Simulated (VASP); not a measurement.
# Sc3Cr (Fm-3m) in VASP: single point with PBE

Aim: the single point of Sc3Cr with PBE.

Everything below comes from runs of VASP 6.6.1. Logs are shortened: lines on timing, memory, paths and dates and some standing lists are left out, and cuts for length are marked.

## 1. The cell of the first run

The structure is cubic, space group Fm-3m (No. 225). The conventional cell has a = 6.995 Å, b = 6.995 Å, c = 6.995 Å, α = 90.00°, β = 90.00°, γ = 90.00°. Within 4.0 Å of Sc (site symmetry -43m) lie 10 Sc at 3.03 to 3.50 Å and 4 Cr at 3.03 Å. Sc (site symmetry m-3m) has 8 Sc at 3.03 Å and 6 Cr at 3.50 Å within 4.0 Å. Within 4.0 Å of Cr (site symmetry m-3m) lie 14 Sc at 3.03 to 3.50 Å.

## 2. Single point, PBE, collinear spin, ferromagnetic start

INCAR

```
SYSTEM = Sc3Cr
  PREC = Accurate
  ENCUT = 520
  EDIFF = 1E-6
  ISMEAR = 0
  SIGMA = 0.1
  LREAL = .False.
  LASPH = .True.
  NELM = 150
  ALGO = Normal
  ISIF = 2
  LWAVE = .False.
  LCHARG = .False.
  ISPIN = 2
  MAGMOM = 0 0 0 0.5
  LORBIT = 11
  LMAXMIX = 4
  GGA = PE
  NBANDS = 34
```

KPOINTS

```
regular mesh
0
Gamma
  10 10 10
  0 0 0
```

POSCAR

```
Sc3Cr
1.0
    0.0000000000      3.4972568349      3.4972568349
    3.4972568349      0.0000000000      3.4972568349
    3.4972568349      3.4972568349      0.0000000000
Sc Cr
3 1
Direct
    0.2500000000      0.2500000000      0.2500000000
    0.7500000000      0.7500000000      0.7500000000
    0.5000000000      0.5000000000      0.5000000000
    0.0000000000      0.0000000000      0.0000000000
```

Potentials or basis: VASP PAW PBE potentials, release 64 (Sc_sv, Cr_pv).

The run is started by

```sh
$ cat potpaw_PBE.64/Sc_sv/POTCAR potpaw_PBE.64/Cr_pv/POTCAR > POTCAR
$ mpirun -np 1 vasp_std > vasp.out
```

OUTCAR:

```text
SYSTEM = Sc3Cr
   PREC = Accurate
   ENCUT = 520
   EDIFF = 1E-6
   ISMEAR = 0
   LREAL = .False.
   LASPH = .True.
   NELM = 150
   ISIF = 2
   ISPIN = 2
   LORBIT = 11
   GGA = PE

 ion  position               nearest neighbor table
   1  0.250  0.250  0.250-   4 3.03   4 3.03   4 3.03   3 3.03   4 3.03   3 3.03   3 3.03   3 3.03

   2  0.750  0.750  0.750-   3 3.03   3 3.03   3 3.03   3 3.03   4 3.03   4 3.03   4 3.03   4 3.03

   3  0.500  0.500  0.500-   1 3.03   1 3.03   1 3.03   1 3.03   2 3.03   2 3.03   2 3.03   2 3.03

   4  0.000  0.000  0.000-   2 3.03   2 3.03   2 3.03   1 3.03   2 3.03   1 3.03   1 3.03   1 3.03

  LATTYP: Found a face centered cubic cell.
 ALAT       =     6.9945136698

  Lattice vectors:

 A1 = (   0.0000000000,   3.4972568349,   3.4972568349)
 A2 = (   3.4972568349,   0.0000000000,   3.4972568349)
 A3 = (   3.4972568349,   3.4972568349,   0.0000000000)

Analysis of symmetry for initial positions (statically):
=====================================================================
 Subroutine PRICEL returns:
 Original cell was already a primitive cell.

 Routine SETGRP: Setting up the symmetry group for a
 face centered cubic supercell.

 Subroutine GETGRP returns: Found 48 space group operations
 (whereof 48 operations were pure point group operations)
 out of a pool of 48 trial point group operations.

The static configuration has the point symmetry O_h .

Analysis of symmetry for dynamics (positions and initial velocities):
=====================================================================
 Subroutine PRICEL returns:
 Original cell was already a primitive cell.

 Routine SETGRP: Setting up the symmetry group for a
 face centered cubic supercell.

 Subroutine GETGRP returns: Found 48 space group operations
 (whereof 48 operations were pure point group operations)
 out of a pool of 48 trial point group operations.

The dynamic configuration has the point symmetry O_h .

Analysis of structural, dynamic, and magnetic symmetry:
=====================================================================
 Subroutine PRICEL returns:
 Original cell was already a primitive cell.

 Routine SETGRP: Setting up the symmetry group for a
 face centered cubic supercell.

 Subroutine GETGRP returns: Found 48 space group operations
 (whereof 48 operations were pure point group operations)
 out of a pool of 48 trial point group operations.

The overall configuration has the point symmetry O_h .

 Subroutine INISYM returns: Found 48 space group operations
 (whereof 48 operations are pure point group operations),
 and found     1 'primitive' translations

----------------------------------------------------------------------------------------

                                     Primitive cell

  volume of cell :      85.5485

  direct lattice vectors                    reciprocal lattice vectors
     0.000000000  3.497256835  3.497256835    -0.142969197  0.142969197  0.142969197
     3.497256835  0.000000000  3.497256835     0.142969197 -0.142969197  0.142969197
     3.497256835  3.497256835  0.000000000     0.142969197  0.142969197 -0.142969197

  length of vectors
     4.945868047  4.945868047  4.945868047     0.247629912  0.247629912  0.247629912

  position of ions in fractional coordinates (direct lattice)
     0.250000000  0.250000000  0.250000000
     0.750000000  0.750000000  0.750000000
     0.500000000  0.500000000  0.500000000
     0.000000000  0.000000000  0.000000000

  ion indices of the primitive-cell ions
   primitive index   ion index
                 1           1
                 2           2
                 3           3
                 4           4

----------------------------------------------------------------------------------------

 KPOINTS: regular mesh

Automatic generation of k-mesh.
 Grid dimensions read from file:
 generate k-points for:   10   10   10

 Generating k-lattice:

  Cartesian coordinates                     Fractional coordinates (reciprocal lattice)
    -0.014296920  0.014296920  0.014296920     0.100000000  0.000000000  0.000000000
     0.014296920 -0.014296920  0.014296920     0.000000000  0.100000000  0.000000000
     0.014296920  0.014296920 -0.014296920     0.000000000  0.000000000  0.100000000

  Length of vectors
     0.024762991  0.024762991  0.024762991

  Shift w.r.t. Gamma in fractional coordinates (k-lattice)
     0.000000000  0.000000000  0.000000000

 Subroutine IBZKPT returns following result:
 ===========================================

 Found     47 irreducible k-points:

 Following reciprocal coordinates:
            Coordinates               Weight
  0.000000  0.000000  0.000000      1.000000
  0.100000  0.000000  0.000000      8.000000
  0.200000  0.000000  0.000000      8.000000
  0.300000  0.000000  0.000000      8.000000
  0.400000  0.000000  0.000000      8.000000
  0.500000  0.000000  0.000000      4.000000
[... 16 lines left out ...]
  0.300000  0.300000  0.000000      6.000000
  0.400000  0.300000  0.000000     24.000000
 [... further k-points ...]
   k-points           NKPTS =     47   k-points in BZ     NKDIM =     47   number of bands    NBANDS=     34
   number of dos      NEDOS =    301   number of ions     NIONS =      4
   total plane-waves  NPLWV =  64000
   dimension x,y,z NGX =    40 NGY =   40 NGZ =   40
   dimension x,y,z NGXF=    80 NGYF=   80 NGZF=   80
   ions per type =               3   1
   NGX,Y,Z   is equivalent  to a cutoff of  13.45, 13.45, 13.45 a.u.
   NGXF,Y,Z  is equivalent  to a cutoff of  26.89, 26.89, 26.89 a.u.
 SYSTEM =  Sc3Cr
   PREC   = accura    normal or accurate (medium, high low for compatibility)
   ISTART =      0    job   : 0-new  1-cont  2-samecut
   ICHARG =      2    charge: 1-file 2-atom 10-const
   ISPIN  =      2    spin polarized calculation?
   LNONCOLLINEAR =      F non collinear calculations
   LSORBIT =      F    spin-orbit coupling
   LASPH  =      T    aspherical Exc in radial PAW
   ENCUT  =  520.0 eV  38.22 Ry    6.18 a.u.   9.20  9.20  9.20*2*pi/ulx,y,z
   NELM   =    150;   NELMIN=  2; NELMDL= -5     # of ELM steps
   EDIFF  = 0.1E-05   stopping-criterion for ELM
   LREAL  =      F    real-space projection
   EDIFFG = 0.1E-04   stopping-criterion for IOM
   NSW    =      0    number of steps for IOM
   IBRION =     -1    ionic relax: 0-MD 1-quasi-New 2-CG
   NFREE  =      0    steps in history (QN), initial steepest desc. (CG)
   ISIF   =      2    stress and relaxation
   ISYM   =      2    0-nonsym 1-usesym 2-fastsym
   POTIM  = 0.5000    time-step for ionic-motion
   TEBEG  =    0.0;   TEEND  =   0.0 temperature during run
   PSTRESS=    0.0 pullay stress
   NELECT =      45.0000    total number of electrons
   NUPDOWN=      -1.0000    fix difference up-down
   EMIN   =  10.00;   EMAX   =-10.00  energy-range for DOS
   EFERMI =   0.00;   METHOD = LEGACY
   ISMEAR =     0;   SIGMA  =   0.10  broadening in eV -4-tet -1-fermi 0-gaus
   EFERMI_NEDOS =   21; number of points for ismear=-14 and -15
   IALGO  =     38    algorithm
   IMIX   =      4    mixing-type and parameters
     AMIX     =   0.40;   BMIX     =  1.00
     AMIX_MAG =   1.60;   BMIX_MAG =  1.00
  volume/ion in A,a.u.               =      21.39       144.33
  Fermi-wavevector in a.u.,A,eV,Ry     =   1.321523  2.497317 23.761537  1.746424
  Thomas-Fermi vector in A             =   2.451271
   LORBIT       =     11    0 simple, 1 ext, 2 COOP (PROOUT), +10 PAW based schemes
   GGA     = PE    functional components
   LHFCALC =     F    Hartree Fock is set to
   AEXX    =    0.0000 exact exchange contribution
   IVDW    =     0    specifies the selected vdW correction
   LEPSILON=     F    determine dielectric tensor
   LRPA    =     F    only Hartree local field effects (RPA)
 spin polarized calculation
 Gauss-broadening in eV      SIGMA  =   0.10
  energy-cutoff  :      520.00
  volume of cell :       85.55
 maximum number of plane-waves:      2332
 NGX is ok and might be reduce to    40

 number of electron      44.9999994 magnetization       2.7127456

 Free energy of the ion-electron system (eV)
  ---------------------------------------------------
  ext. energy  EPLUGINS =         0.00000000
  ---------------------------------------------------
  free energy    TOTEN  =       -27.37292146 eV

  energy without entropy =      -27.34263010  energy(sigma->0) =      -27.35777578

 E-fermi :   4.6944     XC(G=0): -10.4299

 val. band max:        4.6941259471   @ k =  -0.2000   0.1000   0.0000
 cond. band min:       4.7030177553   @ k =   0.3000   0.3000   0.0000
 fundamental gap:      0.0088918082
 Fermi energy:         4.6944139088

 spin component 1

 k-point     1 :       0.0000    0.0000    0.0000
  band No.  band energies     occupation
      1     -44.6572      1.00000
      2     -44.5567      1.00000
      3     -44.5221      1.00000
      4     -39.3828      1.00000
      5     -39.3828      1.00000
      6     -39.3828      1.00000
[... 26 lines left out ...]
     33       8.2204      0.00000
     34       8.2211      0.00000

 k-point     2 :       0.1000    0.0000    0.0000
  band No.  band energies     occupation
      1     -44.6545      1.00000
      2     -44.5574      1.00000
      3     -44.5242      1.00000
      4     -39.3828      1.00000
      5     -39.3828      1.00000
      6     -39.3828      1.00000
[... 26 lines left out ...]
     33       8.1051      0.00000
     34       8.1052      0.00000

 k-point     3 :       0.2000    0.0000    0.0000
  band No.  band energies     occupation
      1     -44.6470      1.00000
      2     -44.5592      1.00000
      3     -44.5300      1.00000
      4     -39.3828      1.00000
      5     -39.3828      1.00000
      6     -39.3827      1.00000
[... 26 lines left out ...]
     33       8.0536      0.00000
     34       8.0536      0.00000
[... 704 lines left out ...]
 k-point    23 :       0.3000    0.3000    0.0000
  band No.  band energies     occupation
      1     -44.6279      1.00000
      2     -44.5622      1.00000
      3     -44.5463      1.00000
      4     -39.3829      1.00000
      5     -39.3829      1.00000
      6     -39.3824      1.00000
[... 26 lines left out ...]
     33       7.6018      0.00000
     34       8.1678      0.00000

 k-point    24 :       0.4000    0.3000    0.0000
  band No.  band energies     occupation
      1     -44.6182      1.00000
      2     -44.5639      1.00000
      3     -44.5545      1.00000
      4     -39.3829      1.00000
      5     -39.3829      1.00000
      6     -39.3824      1.00000
[... 26 lines left out ...]
     33       7.5727      0.00000
     34       8.1049      0.00000

 [... further k-points ...]

 spin component 2

 k-point     1 :       0.0000    0.0000    0.0000
  band No.  band energies     occupation
      1     -44.9050      1.00000
      2     -44.6774      1.00000
      3     -44.6747      1.00000
      4     -36.2910      1.00000
      5     -36.2910      1.00000
      6     -36.2910      1.00000
[... 26 lines left out ...]
     33       8.2351      0.00000
     34       8.6453      0.00000

 k-point     2 :       0.1000    0.0000    0.0000
  band No.  band energies     occupation
      1     -44.9034      1.00000
      2     -44.6783      1.00000
      3     -44.6754      1.00000
      4     -36.2910      1.00000
      5     -36.2910      1.00000
      6     -36.2910      1.00000
[... 26 lines left out ...]
     33       8.1890      0.00000
     34       8.2628      0.00000

 k-point     3 :       0.2000    0.0000    0.0000
  band No.  band energies     occupation
      1     -44.8993      1.00000
      2     -44.6808      1.00000
      3     -44.6771      1.00000
      4     -36.2910      1.00000
      5     -36.2910      1.00000
      6     -36.2909      1.00000
[... 26 lines left out ...]
     33       8.0690      0.00000
     34       8.0705      0.00000
[... 704 lines left out ...]
 k-point    23 :       0.3000    0.3000    0.0000
  band No.  band energies     occupation
      1     -44.8904      1.00000
      2     -44.6867      1.00000
      3     -44.6803      1.00000
      4     -36.2911      1.00000
      5     -36.2911      1.00000
      6     -36.2907      1.00000
[... 26 lines left out ...]
     33       7.7696      0.00000
     34       8.0396      0.00000

 k-point    24 :       0.4000    0.3000    0.0000
  band No.  band energies     occupation
      1     -44.8869      1.00000
      2     -44.6887      1.00000
      3     -44.6819      1.00000
      4     -36.2912      1.00000
      5     -36.2911      1.00000
      6     -36.2907      1.00000
[... 26 lines left out ...]
     33       7.6703      0.00000
     34       8.0317      0.00000

 [... further k-points ...]
[... 5 lines left out ...]
  --------------------------------------------------------------------------------------
  -------------------------------------------------------------------------------------
  Total        0.0539099      0.0539099      0.0539099      0.0000000     -0.0000000      0.0000000
  in kB        1.0096403      1.0096403      1.0096403      0.0000000     -0.0000000      0.0000000
  external PRESSURE =       1.0096403 kB  Pullay stress =       0.0000000 kB

 VOLUME and BASIS-vectors are now :
 -----------------------------------------------------------------------------
  energy-cutoff  :      520.00
  volume of cell :       85.55
      direct lattice vectors                 reciprocal lattice vectors
     0.000000000  3.497256835  3.497256835    -0.142969197  0.142969197  0.142969197
     3.497256835  0.000000000  3.497256835     0.142969197 -0.142969197  0.142969197
     3.497256835  3.497256835  0.000000000     0.142969197  0.142969197 -0.142969197

 POSITION                                       TOTAL-FORCE (eV/Angst)
 -----------------------------------------------------------------------------------
      1.74863      1.74863      1.74863        -0.000000     -0.000000     -0.000000
      5.24589      5.24589      5.24589         0.000000      0.000000      0.000000
      3.49726      3.49726      3.49726        -0.000000      0.000000     -0.000000
      0.00000      0.00000      0.00000        -0.000000      0.000000     -0.000000
 -----------------------------------------------------------------------------------
    total drift:                               -0.000000      0.000000      0.000000

  FREE ENERGIE OF THE ION-ELECTRON SYSTEM (eV)
  ---------------------------------------------------
  free  energy   TOTEN  =       -27.3729214571 eV

  energy  without entropy=      -27.3426301048  energy(sigma->0) =      -27.35777578

 total charge

# of ion       s       p       d       tot
------------------------------------------
    1        2.272   6.124   1.025   9.421
    2        2.272   6.124   1.025   9.421
    3        2.278   6.121   1.065   9.464
    4        0.333   6.214   3.955  10.503
--------------------------------------------------
tot          7.155  24.583   7.071  38.809

 magnetization (x)

# of ion       s       p       d       tot
------------------------------------------
    1       -0.016   0.001  -0.134  -0.149
    2       -0.016   0.001  -0.134  -0.149
    3       -0.037  -0.016  -0.325  -0.378
    4        0.052   0.084   3.024   3.160
--------------------------------------------------
tot         -0.017   0.071   2.431   2.484
```

Wall time 9.7 min (1 thread of Intel Xeon (Emerald Rapids), shared host); peak memory 0.41 GiB.

Results:

```yaml
Free_energy: -27.3729 eV
Pressure: 0.1 GPa
Net_moment: 2.71 μB per cell
Site_moments: Sc -0.15, -0.38 (each value once); Cr +3.16 μB
Valence_electrons_inside_the_program's_atomic_spheres: Sc 9.42, 9.46 (each value once); Cr 10.50
```
